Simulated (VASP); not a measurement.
# CdCoC4N4 (P-43m) in VASP: single point with PBE

Aim: the single point of CdCoC4N4 with PBE.

Program: VASP 6.6.1. These are calculated values, not measurements. Logs are shortened: lines on timing, memory, paths and dates and some standing lists are left out, and cuts for length are marked.

## 1. The cell of the first run

The structure is cubic, space group P-43m (No. 215). The conventional cell has a = 6.138 Å, b = 6.138 Å, c = 6.138 Å, α = 90.00°, β = 90.00°, γ = 90.00°. Within 2.9 Å of Cd (site symmetry -43m) lie 4 C at 2.23 Å. Within 2.5 Å of Co (site symmetry -43m) lie 4 N at 1.92 Å. Within 1.6 Å of C (site symmetry 3m) lie 1 N at 1.17 Å. N (site symmetry 3m) has 1 C at 1.17 Å within 1.6 Å.

## 2. Single point, PBE, collinear spin, ferromagnetic start

Contents of INCAR:

```
ALGO = Normal
EDIFF = 1E-7
ENCUT = 520
GGA = PE
ISIF = 2
ISMEAR = 0
ISPIN = 2
LASPH = True
LCHARG = False
LMAXMIX = 4
LORBIT = 11
LREAL = False
LWAVE = False
MAGMOM = 0 2.51 0 0 0 0 0 0 0 0
NBANDS = 44
NELM = 150
PREC = Accurate
SIGMA = 0.02
```

Contents of KPOINTS:

```
k-points
0
Gamma
  6 6 6
```

Contents of POSCAR:

```
CdCoC4N4
1.0
    6.1375268488      0.0000000000      0.0000000000
    0.0000000000      6.1375268488      0.0000000000
    0.0000000000      0.0000000000      6.1375268488
Cd Co C N
1 1 4 4
Direct
    0.0000000000      0.0000000000      0.0000000000
    0.5000000000      0.5000000000      0.5000000000
    0.2094824012      0.2094824012      0.2094824012
    0.2094824012      0.7905175988      0.7905175988
    0.7905175988      0.2094824012      0.7905175988
    0.7905175988      0.7905175988      0.2094824012
    0.3192063978      0.3192063978      0.3192063978
    0.3192063978      0.6807936022      0.6807936022
    0.6807936022      0.3192063978      0.6807936022
    0.6807936022      0.6807936022      0.3192063978
```

Potentials or basis: VASP PAW PBE potentials, release 64 (Cd, Co, C, N).

Run with:

```sh
$ cat potpaw_PBE.64/Cd/POTCAR potpaw_PBE.64/Co/POTCAR potpaw_PBE.64/C/POTCAR potpaw_PBE.64/N/POTCAR > POTCAR
$ mpirun -np 1 vasp_std > vasp.out
```

OUTCAR:

```text
EDIFF = 1E-7
   ENCUT = 520
   GGA = PE
   ISIF = 2
   ISMEAR = 0
   ISPIN = 2
   LASPH = True
   LORBIT = 11
   LREAL = False
   NELM = 150
   PREC = Accurate

 ion  position               nearest neighbor table
   1  0.000  0.000  0.000-   3 2.23   4 2.23   5 2.23   6 2.23
   2  0.500  0.500  0.500-   7 1.92   8 1.92   9 1.92  10 1.92
   3  0.209  0.209  0.209-   7 1.17   1 2.23
   4  0.209  0.791  0.791-   8 1.17   1 2.23
   5  0.791  0.209  0.791-   9 1.17   1 2.23
   6  0.791  0.791  0.209-  10 1.17   1 2.23
   7  0.319  0.319  0.319-   3 1.17   2 1.92
   8  0.319  0.681  0.681-   4 1.17   2 1.92
   9  0.681  0.319  0.681-   5 1.17   2 1.92
  10  0.681  0.681  0.319-   6 1.17   2 1.92

  LATTYP: Found a simple cubic cell.
 ALAT       =     6.1375268488

  Lattice vectors:

 A1 = (   6.1375268488,   0.0000000000,   0.0000000000)
 A2 = (   0.0000000000,   6.1375268488,   0.0000000000)
 A3 = (   0.0000000000,   0.0000000000,   6.1375268488)

Analysis of symmetry for initial positions (statically):
=====================================================================
 Subroutine PRICEL returns:
 Original cell was already a primitive cell.

 Routine SETGRP: Setting up the symmetry group for a
 simple cubic supercell.

 Subroutine GETGRP returns: Found 24 space group operations
 (whereof 24 operations were pure point group operations)
 out of a pool of 48 trial point group operations.

The static configuration has the point symmetry T_d .

Analysis of symmetry for dynamics (positions and initial velocities):
=====================================================================
 Subroutine PRICEL returns:
 Original cell was already a primitive cell.

 Routine SETGRP: Setting up the symmetry group for a
 simple cubic supercell.

 Subroutine GETGRP returns: Found 24 space group operations
 (whereof 24 operations were pure point group operations)
 out of a pool of 48 trial point group operations.

The dynamic configuration has the point symmetry T_d .

Analysis of structural, dynamic, and magnetic symmetry:
=====================================================================
 Subroutine PRICEL returns:
 Original cell was already a primitive cell.

 Routine SETGRP: Setting up the symmetry group for a
 simple cubic supercell.

 Subroutine GETGRP returns: Found 24 space group operations
 (whereof 24 operations were pure point group operations)
 out of a pool of 48 trial point group operations.

The overall configuration has the point symmetry T_d .

 Subroutine INISYM returns: Found 24 space group operations
 (whereof 24 operations are pure point group operations),
 and found     1 'primitive' translations

----------------------------------------------------------------------------------------

                                     Primitive cell

  volume of cell :     231.1959

  direct lattice vectors                    reciprocal lattice vectors
     6.137526849  0.000000000  0.000000000     0.162932077  0.000000000  0.000000000
     0.000000000  6.137526849  0.000000000     0.000000000  0.162932077  0.000000000
     0.000000000  0.000000000  6.137526849     0.000000000  0.000000000  0.162932077

  length of vectors
     6.137526849  6.137526849  6.137526849     0.162932077  0.162932077  0.162932077

  position of ions in fractional coordinates (direct lattice)
     0.000000000  0.000000000  0.000000000
     0.500000000  0.500000000  0.500000000
     0.209482401  0.209482401  0.209482401
     0.209482401  0.790517599  0.790517599
     0.790517599  0.209482401  0.790517599
     0.790517599  0.790517599  0.209482401
     0.319206398  0.319206398  0.319206398
     0.319206398  0.680793602  0.680793602
     0.680793602  0.319206398  0.680793602
     0.680793602  0.680793602  0.319206398

  ion indices of the primitive-cell ions
   primitive index   ion index
                 1           1
                 2           2
                 3           3
                 4           4
[... 60 lines left out ...]
   ions per type =               1   1   4   4
   NGX,Y,Z   is equivalent  to a cutoff of  13.00, 13.00, 13.00 a.u.
   NGXF,Y,Z  is equivalent  to a cutoff of  26.00, 26.00, 26.00 a.u.
 SYSTEM =  unknown system
   PREC   = accura    normal or accurate (medium, high low for compatibility)
   ISTART =      0    job   : 0-new  1-cont  2-samecut
   ICHARG =      2    charge: 1-file 2-atom 10-const
   ISPIN  =      2    spin polarized calculation?
   LNONCOLLINEAR =      F non collinear calculations
   LSORBIT =      F    spin-orbit coupling
   LASPH  =      T    aspherical Exc in radial PAW
   ENCUT  =  520.0 eV  38.22 Ry    6.18 a.u.  11.41 11.41 11.41*2*pi/ulx,y,z
   NELM   =    150;   NELMIN=  2; NELMDL= -5     # of ELM steps
   EDIFF  = 0.1E-06   stopping-criterion for ELM
   LREAL  =      F    real-space projection
   EDIFFG = 0.1E-05   stopping-criterion for IOM
   NSW    =      0    number of steps for IOM
   IBRION =     -1    ionic relax: 0-MD 1-quasi-New 2-CG
   NFREE  =      0    steps in history (QN), initial steepest desc. (CG)
   ISIF   =      2    stress and relaxation
   ISYM   =      2    0-nonsym 1-usesym 2-fastsym
   POTIM  = 0.5000    time-step for ionic-motion
   TEBEG  =    0.0;   TEEND  =   0.0 temperature during run
   PSTRESS=    0.0 pullay stress
   NELECT =      57.0000    total number of electrons
   NUPDOWN=      -1.0000    fix difference up-down
   EMIN   =  10.00;   EMAX   =-10.00  energy-range for DOS
   EFERMI =   0.00;   METHOD = LEGACY
   ISMEAR =     0;   SIGMA  =   0.02  broadening in eV -4-tet -1-fermi 0-gaus
   EFERMI_NEDOS =   21; number of points for ismear=-14 and -15
   IALGO  =     38    algorithm
   IMIX   =      4    mixing-type and parameters
     AMIX     =   0.40;   BMIX     =  1.00
     AMIX_MAG =   1.60;   BMIX_MAG =  1.00
  volume/ion in A,a.u.               =      23.12       156.02
  Fermi-wavevector in a.u.,A,eV,Ry     =   1.026533  1.939867 14.337420  1.053771
  Thomas-Fermi vector in A             =   2.160431
   LORBIT       =     11    0 simple, 1 ext, 2 COOP (PROOUT), +10 PAW based schemes
   GGA     = PE    functional components
   LHFCALC =     F    Hartree Fock is set to
   AEXX    =    0.0000 exact exchange contribution
   IVDW    =     0    specifies the selected vdW correction
   LEPSILON=     F    determine dielectric tensor
   LRPA    =     F    only Hartree local field effects (RPA)
 spin polarized calculation
 Gauss-broadening in eV      SIGMA  =   0.02
  energy-cutoff  :      520.00
  volume of cell :      231.20
 maximum number of plane-waves:      6254
 NGX is ok and might be reduce to    48

 number of electron      56.9999996 magnetization       3.0003491

 Free energy of the ion-electron system (eV)
  ---------------------------------------------------
  ext. energy  EPLUGINS =         0.00000000
  ---------------------------------------------------
  free energy    TOTEN  =       -73.82054036 eV

  energy without entropy =      -73.82054036  energy(sigma->0) =      -73.82054036

 E-fermi :  -2.1101     XC(G=0):  -6.7885

 val. band max:       -2.2418781077   @ k =   0.5000   0.5000   0.0000
 cond. band min:      -0.7450587911   @ k =   0.0000   0.0000   0.0000
 fundamental gap:      1.4968193167
 Fermi energy:        -2.1101382482

 spin component 1

 k-point     1 :       0.0000    0.0000    0.0000
  band No.  band energies     occupation
      1     -19.2577      1.00000
      2     -19.1442      1.00000
      3     -19.1442      1.00000
      4     -19.1442      1.00000
      5      -9.7535      1.00000
      6      -9.7493      1.00000
[... 849 lines left out ...]
     39       4.1039      0.00000
     40       5.5002      0.00000
 Fermi energy:        -2.1101382482

 spin component 2

 k-point     1 :       0.0000    0.0000    0.0000
  band No.  band energies     occupation
      1     -19.1747      1.00000
      2     -19.0621      1.00000
      3     -19.0621      1.00000
      4     -19.0621      1.00000
      5      -9.7005      1.00000
      6      -9.7005      1.00000
[... 849 lines left out ...]
     39       4.1917      0.00000
     40       5.6405      0.00000
 [bands above 40 left out]

------------------------ aborting loop because EDIFF is reached ----------------------------------------

  FORCE on cell =-STRESS in cart. coord.  units (eV):
  Direction    XX          YY          ZZ          XY          YZ          ZX
  --------------------------------------------------------------------------------------
  -------------------------------------------------------------------------------------
  Total        0.6496565      0.6496565      0.6496565     -0.0000000     -0.0000000      0.0000000
  in kB        4.5020898      4.5020898      4.5020898     -0.0000000     -0.0000000      0.0000000
  external PRESSURE =       4.5020898 kB  Pullay stress =       0.0000000 kB

 VOLUME and BASIS-vectors are now :
 -----------------------------------------------------------------------------
  energy-cutoff  :      520.00
  volume of cell :      231.20
      direct lattice vectors                 reciprocal lattice vectors
     6.137526849  0.000000000  0.000000000     0.162932077  0.000000000  0.000000000
     0.000000000  6.137526849  0.000000000     0.000000000  0.162932077  0.000000000
     0.000000000  0.000000000  6.137526849     0.000000000  0.000000000  0.162932077

 POSITION                                       TOTAL-FORCE (eV/Angst)
 -----------------------------------------------------------------------------------
      0.00000      0.00000      0.00000        -0.000000     -0.000000      0.000000
      3.06876      3.06876      3.06876        -0.000000     -0.000000      0.000000
      1.28570      1.28570      1.28570        -0.196309     -0.196309     -0.196309
      1.28570      4.85182      4.85182        -0.196309      0.196309      0.196309
      4.85182      1.28570      4.85182         0.196309     -0.196309      0.196309
      4.85182      4.85182      1.28570         0.196309      0.196309     -0.196309
      1.95914      1.95914      1.95914         0.221582      0.221582      0.221582
      1.95914      4.17839      4.17839         0.221582     -0.221582     -0.221582
      4.17839      1.95914      4.17839        -0.221582      0.221582     -0.221582
      4.17839      4.17839      1.95914        -0.221582     -0.221582      0.221582
 -----------------------------------------------------------------------------------
    total drift:                               -0.000000     -0.000000      0.000000

  FREE ENERGIE OF THE ION-ELECTRON SYSTEM (eV)
  ---------------------------------------------------
  free  energy   TOTEN  =       -73.8205403578 eV

  energy  without entropy=      -73.8205403578  energy(sigma->0) =      -73.82054036

 total charge

# of ion       s       p       d       tot
------------------------------------------
    1        0.396   0.409   9.537  10.343
    2        0.394   0.547   7.095   8.037
    3        0.960   1.606   0.000   2.565
    4        0.960   1.606   0.000   2.565
    5        0.960   1.606   0.000   2.565
    6        0.960   1.606   0.000   2.565
    7        1.302   2.604   0.000   3.906
    8        1.302   2.604   0.000   3.906
    9        1.302   2.604   0.000   3.906
   10        1.302   2.604   0.000   3.906
--------------------------------------------------
tot          9.839  17.796  16.633  44.267

 magnetization (x)

# of ion       s       p       d       tot
------------------------------------------
    1        0.001   0.002   0.003   0.006
    2        0.011   0.079   2.397   2.487
    3        0.004   0.028   0.000   0.032
    4        0.004   0.028   0.000   0.032
    5        0.004   0.028   0.000   0.032
    6        0.004   0.028   0.000   0.032
    7        0.010   0.027   0.000   0.037
    8        0.010   0.027   0.000   0.037
    9        0.010   0.027   0.000   0.037
   10        0.010   0.027   0.000   0.037
--------------------------------------------------
tot          0.067   0.304   2.400   2.771
```

It took 10 min on 1 thread of Intel Xeon 8481C, shared host; peak memory 0.59 GiB.

What came out:

```yaml
Free_energy: -73.8205 eV
Pressure: 0.5 GPa
Largest_force: 0.384 eV/Å
Band_gap_on_the_k_mesh: 1.50 eV (least direct gap 1.55 eV)
Net_moment: 3.00 μB per cell
Site_moments: Cd +0.01; Co +2.49; C +0.03; N +0.04 μB
Valence_electrons_inside_the_program's_atomic_spheres: Cd 10.34; Co 8.04; C 2.56; N 3.91
```

Forces in eV/Å, atoms in the order of the input:
```
Cd   0.000  0.000  0.000
Co   0.000  0.000  0.000
C   -0.196 -0.196 -0.196
C   -0.196  0.196  0.196
C    0.196 -0.196  0.196
C    0.196  0.196 -0.196
N    0.222  0.222  0.222
N    0.222 -0.222 -0.222
N   -0.222  0.222 -0.222
N   -0.222 -0.222  0.222
```

Levels at points of the mesh, in eV from the valence-band top:
Spin up:
```csv
k point,band 27,band 28,band 29,band 30,band 31,band 32,band 33,band 34
"(0.00, 0.00, 0.00)",-1.26,-1.02,-1.02,-1.02,4.48,4.48,4.48,5.15
"(0.50, 0.00, 0.00)",-1.17,-1.03,-0.79,-0.79,4.54,4.54,4.69,4.99
"(0.50, 0.50, 0.00)",-1.16,-1.07,-0.79,-0.79,4.74,4.74,4.77,4.81
"(0.50, 0.50, 0.50)",-1.15,-1.04,-1.04,-1.04,4.71,4.71,4.71,5.36
```
Spin down:
```tsv
k point	band 24	band 25	band 26	band 27	band 28	band 29	band 30	band 31
(0.00, 0.00, 0.00)	-2.17	-2.17	-0.07	-0.06	1.50	1.50	1.50	4.82
(0.50, 0.00, 0.00)	-2.12	-2.12	-0.04	-0.02	1.59	1.65	1.65	4.73
(0.50, 0.50, 0.00)	-2.10	-2.10	-0.04	0.00	1.57	1.68	1.68	4.83
(0.50, 0.50, 0.50)	-2.19	-2.19	0.00	0.00	1.55	1.55	1.55	4.96
```

Caveat: a cell with one magnetic atom can't hold antiferromagnetic order, which such compounds often take. A k mesh can miss the band edges.
